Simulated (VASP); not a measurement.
# SiO2 (P4_12_12) in VASP: relaxation of cell and atoms with PBE+D3(BJ)

Aim: the relaxation of cell and atoms of SiO2 with PBE+D3(BJ).

Everything below comes from runs of VASP 6.6.1. Logs are shortened: lines on timing, memory, paths and dates and some standing lists are left out, and cuts for length are marked.

## Step 1: The cell of the first run

It takes space group P4_12_12 (No. 92, tetragonal). Conventional cell: a = 5.084 Å, b = 5.084 Å, c = 7.101 Å, α = 90.00°, β = 90.00°, γ = 90.00°. Si (site symmetry 2) has 4 O at 1.62 to 1.63 Å within 2.2 Å. Within 2.2 Å of O (site symmetry 1) lie 2 Si at 1.62 to 1.63 Å.

## Step 2: Relaxation of cell and atoms, PBE+D3(BJ)

The input, INCAR:

```
SYSTEM = SiO2
PREC = Accurate ; ENCUT = 600
EDIFF = 1E-6 ; ISMEAR = 0
SIGMA = 0.02 ; LREAL = .FALSE.
LASPH = .TRUE. ; NELM = 100
ALGO = Normal ; ISIF = 3
LWAVE = .FALSE. ; LCHARG = .FALSE.
GGA = PE ; IVDW = 12
IBRION = 2 ; NSW = 70
EDIFFG = -0.005
```

The input, KPOINTS:

```
regular mesh
0
G
  6 6 4
  0 0 0
```

The input, POSCAR:

```
SiO2
1.0
    5.0837000239      0.0000000000      0.0000000000
    0.0000000000      5.0837000239      0.0000000000
    0.0000000000      0.0000000000      7.1008765318
Si O
4 8
Direct
    0.2938575577      0.2938575577      0.0000000000
    0.2061424423      0.7938575577      0.2500000000
    0.7061424423      0.7061424423      0.5000000000
    0.7938575577      0.2061424423      0.7500000000
    0.2411800976      0.0934526080      0.1742257790
    0.4065473920      0.7411800976      0.4242257790
    0.7588199024      0.9065473920      0.6742257790
    0.5934526080      0.2588199024      0.9242257790
    0.7411800976      0.4065473920      0.5757742210
    0.9065473920      0.7588199024      0.3257742210
    0.2588199024      0.5934526080      0.0757742210
    0.0934526080      0.2411800976      0.8257742210
```

Potentials or basis: VASP PAW PBE potentials, release 64 (Si, O).

Started as:

```bash
cat potpaw_PBE.64/Si/POTCAR potpaw_PBE.64/O/POTCAR > POTCAR
mpirun -np 1 vasp_std > vasp.out
```

OUTCAR:

```text
SYSTEM = SiO2
   PREC = Accurate
   ENCUT = 600
   EDIFF = 1E-6
   ISMEAR = 0
   LREAL = .FALSE.
   LASPH = .TRUE.
   NELM = 100
   ISIF = 3
   GGA = PE
   IVDW = 12
   IBRION = 2
   NSW = 70
   EDIFFG = -0.005
 IVDW          = 12

 ion  position               nearest neighbor table
   1  0.294  0.294  0.000-   5 1.62  12 1.62  11 1.63   8 1.63   2 3.13   4 3.13   2 3.13   4 3.13

   2  0.206  0.794  0.250-   6 1.62  11 1.62  10 1.63   5 1.63   1 3.13   3 3.13   1 3.13   3 3.13

   3  0.706  0.706  0.500-   7 1.62  10 1.62   9 1.63   6 1.63   2 3.13   4 3.13   4 3.13   2 3.13

   4  0.794  0.206  0.750-   8 1.62   9 1.62   7 1.63  12 1.63   1 3.13   3 3.13   3 3.13   1 3.13

   5  0.241  0.093  0.174-   1 1.62   2 1.63
   6  0.407  0.741  0.424-   2 1.62   3 1.63
   7  0.759  0.907  0.674-   3 1.62   4 1.63
   8  0.593  0.259  0.924-   4 1.62   1 1.63
   9  0.741  0.407  0.576-   4 1.62   3 1.63
  10  0.907  0.759  0.326-   3 1.62   2 1.63
  11  0.259  0.593  0.076-   2 1.62   1 1.63
  12  0.093  0.241  0.826-   1 1.62   4 1.63

  LATTYP: Found a simple tetragonal cell.
 ALAT       =     5.0837000239
 C/A-ratio  =     1.3967929851

  Lattice vectors:

 A1 = (   5.0837000239,   0.0000000000,   0.0000000000)
 A2 = (   0.0000000000,   5.0837000239,   0.0000000000)
 A3 = (   0.0000000000,   0.0000000000,   7.1008765318)

Analysis of symmetry for initial positions (statically):
=====================================================================
 Subroutine PRICEL returns:
 Original cell was already a primitive cell.

 Routine SETGRP: Setting up the symmetry group for a
 simple tetragonal supercell.

 Subroutine GETGRP returns: Found  8 space group operations
 (whereof  2 operations were pure point group operations)
 out of a pool of 16 trial point group operations.

The static configuration has the point symmetry C_2 .
 The point group associated with its full space group is D_4 .

Analysis of symmetry for dynamics (positions and initial velocities):
=====================================================================
 Subroutine PRICEL returns:
 Original cell was already a primitive cell.

 Routine SETGRP: Setting up the symmetry group for a
 simple tetragonal supercell.

 Subroutine GETGRP returns: Found  8 space group operations
 (whereof  2 operations were pure point group operations)
 out of a pool of 16 trial point group operations.

The dynamic configuration has the point symmetry C_2 .
 The point group associated with its full space group is D_4 .

 Subroutine INISYM returns: Found  8 space group operations
 (whereof  2 operations are pure point group operations),
 and found     1 'primitive' translations

----------------------------------------------------------------------------------------

                                     Primitive cell

  volume of cell :     183.5151

  direct lattice vectors                    reciprocal lattice vectors
     5.083700024  0.000000000  0.000000000     0.196707122  0.000000000  0.000000000
     0.000000000  5.083700024  0.000000000     0.000000000  0.196707122  0.000000000
     0.000000000  0.000000000  7.100876532     0.000000000  0.000000000  0.140827685

  length of vectors
     5.083700024  5.083700024  7.100876532     0.196707122  0.196707122  0.140827685

  position of ions in fractional coordinates (direct lattice)
     0.293857558  0.293857558  0.000000000
     0.206142442  0.793857558  0.250000000
     0.706142442  0.706142442  0.500000000
     0.793857558  0.206142442  0.750000000
     0.241180098  0.093452608  0.174225779
     0.406547392  0.741180098  0.424225779
     0.758819902  0.906547392  0.674225779
     0.593452608  0.258819902  0.924225779
     0.741180098  0.406547392  0.575774221
     0.906547392  0.758819902  0.325774221
     0.258819902  0.593452608  0.075774221
     0.093452608  0.241180098  0.825774221

  ion indices of the primitive-cell ions
   primitive index   ion index
                 1           1
                 2           2
                 3           3
                 4           4
                 5           5
                 6           6
                 7           7
                 8           8
                 9           9
                10          10
                11          11
                12          12

----------------------------------------------------------------------------------------

 KPOINTS: regular mesh

Automatic generation of k-mesh.
 Grid dimensions read from file:
 generate k-points for:    6    6    4

 Generating k-lattice:

  Cartesian coordinates                     Fractional coordinates (reciprocal lattice)
     0.032784520  0.000000000  0.000000000     0.166666667  0.000000000  0.000000000
     0.000000000  0.032784520  0.000000000     0.000000000  0.166666667  0.000000000
     0.000000000  0.000000000  0.035206921     0.000000000  0.000000000  0.250000000

  Length of vectors
     0.032784520  0.032784520  0.035206921

  Shift w.r.t. Gamma in fractional coordinates (k-lattice)
     0.000000000  0.000000000  0.000000000

 Subroutine IBZKPT returns following result:
 ===========================================

 Found     30 irreducible k-points:

 Following reciprocal coordinates:
            Coordinates               Weight
  0.000000  0.000000  0.000000      1.000000
  0.166667  0.000000  0.000000      4.000000
  0.333333  0.000000  0.000000      4.000000
  0.500000  0.000000  0.000000      2.000000
  0.166667  0.166667  0.000000      4.000000
  0.333333  0.166667  0.000000      8.000000
[... 16 lines left out ...]
  0.333333  0.000000  0.500000      4.000000
  0.500000  0.000000  0.500000      2.000000
 [... further k-points ...]
   k-points           NKPTS =     30   k-points in BZ     NKDIM =     30   number of bands    NBANDS=     39
   number of dos      NEDOS =    301   number of ions     NIONS =     12
   total plane-waves  NPLWV = 105840
   dimension x,y,z NGX =    42 NGY =   42 NGZ =   60
   dimension x,y,z NGXF=    84 NGYF=   84 NGZF=  120
   ions per type =               4   8
   NGX,Y,Z   is equivalent  to a cutoff of  13.73, 13.73, 14.05 a.u.
   NGXF,Y,Z  is equivalent  to a cutoff of  27.47, 27.47, 28.09 a.u.
 SYSTEM =  SiO2
   PREC   = accura    normal or accurate (medium, high low for compatibility)
   ISTART =      0    job   : 0-new  1-cont  2-samecut
   ICHARG =      2    charge: 1-file 2-atom 10-const
   ISPIN  =      1    spin polarized calculation?
   LNONCOLLINEAR =      F non collinear calculations
   LSORBIT =      F    spin-orbit coupling
   LASPH  =      T    aspherical Exc in radial PAW
   ENCUT  =  600.0 eV  44.10 Ry    6.64 a.u.  10.15 10.15 14.18*2*pi/ulx,y,z
   NELM   =    100;   NELMIN=  2; NELMDL= -5     # of ELM steps
   EDIFF  = 0.1E-05   stopping-criterion for ELM
   LREAL  =      F    real-space projection
   EDIFFG = -.5E-02   stopping-criterion for IOM
   NSW    =     70    number of steps for IOM
   IBRION =      2    ionic relax: 0-MD 1-quasi-New 2-CG
   NFREE  =      1    steps in history (QN), initial steepest desc. (CG)
   ISIF   =      3    stress and relaxation
   ISYM   =      2    0-nonsym 1-usesym 2-fastsym
   POTIM  = 0.5000    time-step for ionic-motion
   TEBEG  =    0.0;   TEEND  =   0.0 temperature during run
   PSTRESS=    0.0 pullay stress
   NELECT =      64.0000    total number of electrons
   NUPDOWN=      -1.0000    fix difference up-down
   EMIN   =  10.00;   EMAX   =-10.00  energy-range for DOS
   EFERMI =   0.00;   METHOD = LEGACY
   ISMEAR =     0;   SIGMA  =   0.02  broadening in eV -4-tet -1-fermi 0-gaus
   EFERMI_NEDOS =   21; number of points for ismear=-14 and -15
   IALGO  =     38    algorithm
   IMIX   =      4    mixing-type and parameters
     AMIX     =   0.40;   BMIX     =  1.00
     AMIX_MAG =   1.60;   BMIX_MAG =  1.00
  volume/ion in A,a.u.               =      15.29       103.20
  Fermi-wavevector in a.u.,A,eV,Ry     =   1.152332  2.177591 18.066750  1.327869
  Thomas-Fermi vector in A             =   2.288984
   LORBIT       =      0    0 simple, 1 ext, 2 COOP (PROOUT), +10 PAW based schemes
   GGA     = PE    functional components
   LHFCALC =     F    Hartree Fock is set to
   AEXX    =    0.0000 exact exchange contribution
   IVDW    =    12    specifies the selected vdW correction
   LEPSILON=     F    determine dielectric tensor
   LRPA    =     F    only Hartree local field effects (RPA)
 conjugate gradient relaxation of ions
 non-spin polarized calculation
 Gauss-broadening in eV      SIGMA  =   0.02
  energy-cutoff  :      600.00
  volume of cell :      183.52
 maximum number of plane-waves:      6184
 NGX is ok and might be reduce to    42

--------------------------------------- Ionic step        1  -------------------------------------------

 number of electron      64.0000012 magnetization

 Free energy of the ion-electron system (eV)
  ---------------------------------------------------
  ext. energy  EPLUGINS =         0.00000000
  ---------------------------------------------------
  free energy    TOTEN  =       -94.98303209 eV

  energy without entropy =      -94.98303209  energy(sigma->0) =      -94.98303209

------------------------ aborting loop because EDIFF is reached ----------------------------------------

 Edisp (eV)   -1.34714

 E8    (eV) :    -0.4467
[... 135 lines left out ...]
  FREE ENERGIE OF THE ION-ELECTRON SYSTEM (eV)
  ---------------------------------------------------
  free  energy   TOTEN  =       -96.3380895437 eV

  energy  without entropy=      -96.3380895437  energy(sigma->0) =      -96.33808954

 E-fermi :  -0.0100     XC(G=0):  -8.2204

 val. band max:       -0.1416232200   @ k =   0.0000   0.0000   0.0000
 cond. band min:       5.4360263411   @ k =   0.0000   0.0000   0.0000
 fundamental gap:      5.5776495610
 Fermi energy:        -0.0099997847

 k-point     1 :       0.0000    0.0000    0.0000
  band No.  band energies     occupation
      1     -19.5140      2.00000
      2     -18.6373      2.00000
      3     -18.6373      2.00000
      4     -17.4982      2.00000
      5     -17.4753      2.00000
      6     -17.4657      2.00000
[... 997 lines left out ...]
     38       9.0598      0.00000
     39       9.8958      0.00000

 [... further k-points ...]

[... ionic steps 4 to 33 ...]

--------------------------------------- Ionic step       34  -------------------------------------------

 number of electron      63.9999987 magnetization

------------------------ aborting loop because EDIFF is reached ----------------------------------------
[... 95 lines left out ...]
--------------------------------------- Ionic step       36  -------------------------------------------

 number of electron      63.9999987 magnetization

 Free energy of the ion-electron system (eV)
  ---------------------------------------------------
  ext. energy  EPLUGINS =         0.00000000
  ---------------------------------------------------
  free energy    TOTEN  =       -94.88627179 eV

  energy without entropy =      -94.88627179  energy(sigma->0) =      -94.88627179

 E-fermi :   0.6183     XC(G=0):  -8.7377

 val. band max:        0.4633682721   @ k =   0.0000   0.0000   0.0000
 cond. band min:       6.1330798789   @ k =   0.0000   0.0000   0.0000
 fundamental gap:      5.6697116068
 Fermi energy:         0.6183185161

 k-point     1 :       0.0000    0.0000    0.0000
  band No.  band energies     occupation
      1     -18.9290      2.00000
      2     -18.0133      2.00000
      3     -18.0133      2.00000
      4     -16.8804      2.00000
      5     -16.8125      2.00000
      6     -16.8110      2.00000
[... 997 lines left out ...]
     38      10.0435      0.00000
     39      10.5088      0.00000

 [... further k-points ...]

------------------------ aborting loop because EDIFF is reached ----------------------------------------

 Edisp (eV)   -1.54179

 E8    (eV) :    -0.5164
[... 35 lines left out ...]
  FREE ENERGIE OF THE ION-ELECTRON SYSTEM (eV)
  ---------------------------------------------------
  free  energy   TOTEN  =       -96.4280603757 eV

  energy  without entropy=      -96.4280603757  energy(sigma->0) =      -96.42806038

 reached required accuracy - stopping structural energy minimisation
```

It took 44 min on 1 thread of Intel Xeon 6975P-C (Granite Rapids), shared host; peak memory 0.43 GiB.

What came out:

```
Free energy                           : -96.4281 eV
Relaxed volume                        : 13.68 Å³/atom
Relaxed cell                          : a = 4.923 Å, b = 4.923 Å, c = 6.773 Å, α = 90.00°, β = 90.00°, γ = 90.00°
Space group after relaxing (to 0.1 Å) : P4_12_12 (No. 92)
Energy gained by relaxing             : 8.2 meV/atom
Ionic steps                           : 36
Pressure after relaxing               : 0.0 GPa
Largest force after relaxing          : 0.005 eV/Å
Band gap on the k mesh                : 5.67 eV
Dispersion energy per atom            : -0.128 eV
```

Forces on the atoms (eV/Å):
```
Si  -0.001 -0.001  0.000
Si   0.001 -0.001  0.000
Si   0.001  0.001  0.000
Si  -0.001  0.001  0.000
O    0.001 -0.005  0.000
O    0.005  0.001  0.000
O   -0.001  0.005  0.000
O   -0.005 -0.001  0.000
O    0.001  0.005  0.000
O    0.005 -0.001  0.000
O   -0.001 -0.005  0.000
O   -0.005  0.001  0.000
```

The path:
| step | energy change (eV) | largest force (eV/Å) | pressure (GPa) | volume (Å³) |
| --- | --- | --- | --- | --- |
| 1 | 0.0000 | 0.0239 | -1.47 | 183.52 |
| 2 | 0.0032 | 0.1902 | 1.79 | 179.82 |
| 3 | -0.0079 | 0.0826 | 0.00 | 181.81 |
| 4 | -0.0103 | 0.0783 | 0.00 | 181.54 |
| 5 | -0.0171 | 0.0665 | -0.02 | 180.74 |
| 6 | -0.0284 | 0.1309 | -0.04 | 179.14 |
| 7 | -0.0418 | 0.2702 | -0.23 | 175.96 |
| 8 | -0.0432 | 0.3365 | -0.38 | 174.50 |
| 9 | -0.0445 | 0.3184 | -0.35 | 174.31 |
| 10 | -0.0479 | 0.2642 | -0.26 | 173.75 |
| 11 | -0.0529 | 0.1914 | -0.08 | 172.62 |
| 12 | -0.0562 | 0.3722 | 0.31 | 170.38 |
| 13 | -0.0586 | 0.3582 | 0.34 | 170.03 |
| 14 | -0.0652 | 0.3166 | 0.42 | 168.98 |
| 15 | -0.0752 | 0.2331 | 0.61 | 166.91 |
| 16 | -0.0818 | 0.1224 | 0.87 | 162.80 |
| 17 | -0.0820 | 0.1092 | 0.85 | 163.34 |
| 18 | -0.0847 | 0.1053 | 0.49 | 163.59 |
| 19 | -0.0879 | 0.1190 | -0.56 | 164.36 |
| 20 | -0.0907 | 0.0966 | -0.46 | 164.30 |
| 21 | -0.0948 | 0.0409 | -0.20 | 164.12 |
| 22 | -0.0950 | 0.0630 | -0.14 | 164.08 |
| 23 | -0.0957 | 0.0222 | 0.05 | 163.92 |
| 24 | -0.0958 | 0.0414 | 0.12 | 163.85 |
| 25 | -0.0963 | 0.0239 | 0.15 | 163.83 |
| 26 | -0.0971 | 0.0321 | 0.24 | 163.75 |
| 27 | -0.0971 | 0.0412 | 0.24 | 163.73 |
| 28 | -0.0974 | 0.0230 | 0.09 | 163.86 |
| 29 | -0.0974 | 0.0363 | -0.05 | 163.99 |
| 30 | -0.0975 | 0.0263 | 0.00 | 163.94 |
| 31 | -0.0976 | 0.0214 | 0.00 | 163.97 |
| 32 | -0.0978 | 0.0141 | -0.01 | 164.05 |
| 33 | -0.0978 | 0.0232 | -0.05 | 164.20 |
| 34 | -0.0979 | 0.0128 | -0.04 | 164.15 |
| 35 | -0.0978 | 0.0275 | 0.05 | 164.10 |
| 36 | -0.0979 | 0.0049 | -0.01 | 164.13 |

Final structure:
```yaml
crystal:
  lattice:
    - [4.92261, 0.00000, 0.00000]
    - [0.00000, 4.92261, 0.00000]
    - [0.00000, 0.00000, 6.77340]
  atoms:
    - { symbol: Si, position: [0.31233, 0.31233, 0.00000] }
    - { symbol: Si, position: [0.18767, 0.81233, 0.25000] }
    - { symbol: Si, position: [0.68767, 0.68767, 0.50000] }
    - { symbol: Si, position: [0.81233, 0.18767, 0.75000] }
    - { symbol: O, position: [0.23383, 0.12922, 0.19168] }
    - { symbol: O, position: [0.37078, 0.73383, 0.44168] }
    - { symbol: O, position: [0.76617, 0.87078, 0.69168] }
    - { symbol: O, position: [0.62922, 0.26617, 0.94168] }
    - { symbol: O, position: [0.73383, 0.37078, 0.55832] }
    - { symbol: O, position: [0.87078, 0.76617, 0.30832] }
    - { symbol: O, position: [0.26617, 0.62922, 0.05832] }
    - { symbol: O, position: [0.12922, 0.23383, 0.80832] }
```

A k mesh can miss the band edges.
